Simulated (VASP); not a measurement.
A run of VASP 6.6.1 is set up as follows.

INCAR

```
SYSTEM = Zn
  ALGO = Normal
  EDIFF = 1E-6
  ENCUT = 520
  GGA = PE
  ISIF = 2
  ISMEAR = -1
  LASPH = .True.
  LCHARG = .False.
  LREAL = .False.
  LWAVE = .False.
  NBANDS = 19
  NELM = 80
  PREC = Accurate
  SIGMA = 0.05
```

Contents of KPOINTS:

```
k-points
0
Gamma
  11 11 11
  0 0 0
```

The input POSCAR:

```
Zn
1.0
    0.0000000000      2.8844536383      2.8844536383
    2.8844536383      0.0000000000      2.8844536383
    2.8844536383      2.8844536383      0.0000000000
Zn
2
Direct
    0.0000000000      0.0000000000      0.0000000000
    0.2500000000      0.2500000000      0.2500000000
```

Potentials or basis: VASP PAW PBE potentials, release 64 (Zn).

Run with:

```bash
$ cat potpaw_PBE.64/Zn/POTCAR > POTCAR
$ mpirun -np 1 vasp_std > vasp.out
```

Problem. Predict the band gap on the k mesh.

Solution. Zero (band 12 reaches 5.70 eV, above the bottom of band 13 at -0.30 eV).

Problem. What does it give for the pressure?

Solution. 0.9 GPa.

The PBE single point behind this (2 atoms in its input) took 39 s of wall time on one MPI rank of Intel Xeon Platinum 8488C (Sapphire Rapids). The host was shared with other jobs, which can slow a run.
